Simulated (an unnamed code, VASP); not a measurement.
**Cu3O2 in VASP and in the unnamed code**

Contents of INCAR:

```
PREC = Accurate ; ENCUT = 820
EDIFF = 1E-6 ; ISMEAR = -1
SIGMA = 0.05 ; LREAL = False
LASPH = True ; NELM = 120
ALGO = Normal ; ISIF = 2
LWAVE = False ; LCHARG = False
GGA = PS ; NBANDS = 42
GGA_COMPAT = False
```

Contents of KPOINTS:

```
Automatic mesh
0
Gamma
  8 8 8
```

POSCAR

```
Cu3O2
1.0
   -2.0229820000      2.0229820000      3.5266723200
    2.0229820000     -2.0229820000      3.5266723200
    2.0229820000      2.0229820000     -3.5266723200
Cu O
3 2
Direct
    0.0000000000      0.0000000000      0.0000000000
    0.7500000000      0.2500000000      0.5000000000
    0.2500000000      0.7500000000      0.5000000000
    0.5000000000      0.0000000000      0.5000000000
    0.0000000000      0.5000000000      0.5000000000
```

File input.yaml:

```yaml
crystal:
  lattice:
    - [-2.022982, 2.022982, 3.52667232]
    - [2.022982, -2.022982, 3.52667232]
    - [2.022982, 2.022982, -3.52667232]
  atoms:
    - { symbol: Cu, position: [0.0, 0.0, 0.0] }
    - { symbol: Cu, position: [0.75, 0.25, 0.5] }
    - { symbol: Cu, position: [0.25, 0.75, 0.5] }
    - { symbol: O, position: [0.5, 0.0, 0.5] }
    - { symbol: O, position: [0.0, 0.5, 0.5] }
hamiltonian:
  xc: pbesol
  pseudopotentials: { kind: paw }
kpoints:
  mp_grid: { grid: [8, 8, 8] }
  band_path:
    path:
      - [[0.0, 0.0, 0.0], [0.0, 0.0, 0.5], [-0.1645219404, 0.1645219404, 0.5], [-0.3322609702, 0.3322609702, 0.3322609702], [0.0, 0.0, 0.0], [0.5, 0.5, -0.5], [0.3322609702, 0.6677390298, -0.3322609702], [0.0, 0.5, 0.0], [0.25, 0.25, 0.25], [0.5, 0.5, -0.1645219404], [0.5, 0.5, -0.5]]
      - [[0.0, 0.0, 0.5], [0.25, 0.25, 0.25]]
    npoints: 14
scf:
  occupations: { method: fermi_dirac, width: 0.05 }
  n_extra_bands: 12
output:
  forces: true
  stress: true
  eigenvalues: true
  fatbands: true
```

Alike in both runs: functional PBEsol; k mesh 8 × 8 × 8; occupations fermi-dirac, width 0.05 eV; no spin polarisation.

|  | VASP | unnamed code |
| --- | --- | --- |
| version | VASP 6.6.1 | unnamed code |
| potentials or method | VASP PAW PBE potentials, release 64 (Cu_sv_GW, O) | unnamed-code PAW |
| plane-wave cutoff (eV) | 820 | 420 |
| valence electrons in the cell | 69 | 69 |
| task | single point | band structure |

|  | VASP | unnamed code | unnamed code less VASP |
| --- | --- | --- | --- |
| gap on the k mesh at the Fermi level (eV) | none | none | - |
| pressure (GPa) | 3.3 | 3.9 | +0.52 |
| traceless stress, the component that is largest in VASP (GPa) | 10.91 | 10.72 | -0.195 |

VASP's potentials were made for PBE, not for PBEsol. A gap of «none» marks a metal or a gap that the smearing closes. With one functional, cell and mesh, what is left measures potentials, basis and numerics.

Time and hardware:

- unnamed code: 8 s of wall time on 2 threads of an Intel Xeon Platinum 8488C (Sapphire Rapids), started by `dft run input.yaml --threads 2 --pin off --max-ram 5632MiB --backend cpu --events-out ev --progress --plain --runs-dir out`.

Each run was timed once on a host shared with other jobs, which can slow it. A run may also have computed things that aren't shown. The unnamed code was a development build.
